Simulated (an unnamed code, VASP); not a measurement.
## Two plane-wave programs on Pt

The input INCAR:

```
SYSTEM = Pt
PREC = Accurate
ENCUT = 600
EDIFF = 1E-6
ISMEAR = -1
SIGMA = 0.15
LREAL = .FALSE.
LASPH = .TRUE.
NELM = 60
ALGO = Normal
ISIF = 3
LWAVE = .FALSE.
LCHARG = .FALSE.
GGA = CA
IBRION = 2
NSW = 80
EDIFFG = -0.001
```

Contents of KPOINTS:

```
Automatic mesh
0
G
  26 26 26
  0 0 0
```

File POSCAR:

```
Pt
1.0
    0.0000000000      1.9468067539      1.9468067539
    1.9468067539      0.0000000000      1.9468067539
    1.9468067539      1.9468067539      0.0000000000
Pt
1
Direct
    0.0000000000      0.0000000000      0.0000000000
```

Input for the unnamed code:

```yaml
crystal:
  lattice:
    - [0.0, 1.9468067539, 1.9468067539]
    - [1.9468067539, 0.0, 1.9468067539]
    - [1.9468067539, 1.9468067539, 0.0]
  atoms:
    - { symbol: Pt, position: [0.0, 0.0, 0.0] }
basis:
  ecutwfc: 420
kpoints:
  mp_grid: { grid: [26, 26, 26] }
hamiltonian:
  xc: lda
  pseudopotentials: { kind: paw, paw: { folder: soft_1 } }
scf:
  occupations: { method: fermi_dirac, width: 0.15 }
output:
  forces: true
  stress: true
  eigenvalues: true
relax:
  adjacent_minimum: "off"
  f_tol: 0.001
  max_steps: 60
  cell: { stress_tol: 0.01 }
```

Alike in both runs: task relaxation of cell and atoms; functional LDA; k mesh 26 × 26 × 26; occupations fermi-dirac, width 0.15 eV; no spin polarisation.

|  | VASP | unnamed code |
| --- | --- | --- |
| version | VASP 6.6.1 | unnamed code |
| potentials or method | VASP PAW LDA potentials, release 64 (Pt), cutoff 600 eV | scalar-relativistic, plane waves, PAW |
| valence electrons in the cell | 10 | 18 |

The unnamed code gave:

```
gap on the k mesh at the Fermi level, each at its own relaxed structure (eV) : none
relaxed volume (Å³/atom)                                                     : 14.80
relaxed cell length with the largest relative difference (Å)                 : 2.756
```

Task: What did VASP give for the same quantities?

Result: gap on the k mesh at the Fermi level, each at its own relaxed structure (eV): none; relaxed volume (Å³/atom): 14.84; relaxed cell length with the largest relative difference (Å): 2.758.

LDA's correlation is that of Perdew and Zunger in VASP and of Perdew and Wang (1992) in the unnamed code. A gap of «none» marks a metal or a gap that the smearing closes. VASP's potentials hold 10 valence electrons a cell and the unnamed code's 18, so a difference there can come from the potentials and not from the codes.

Spin-orbit coupling is off throughout.

Cost of the runs:

|  | unnamed code | VASP |
| --- | --- | --- |
| wall time | 7.5 s | not given |
| run on | 4 threads | 1 core |
| processor | Intel Xeon Platinum 8259CL (Skylake/Cascade Lake) | AMD EPYC 7R13 (Zen 3) |
| launch command | `dft run input.yaml --threads 4 --pin off --max-ram 10240MiB --backend cpu --events-out ev --progress --plain --runs-dir out` | `mpirun -np 1 vasp_std > vasp.out` |

Each time is that of a single run on a host shared with other jobs, which can slow it. The unnamed code's time covers its whole relaxation, of 4 steps. The unnamed code was a development build. These times show the scale of the cost.
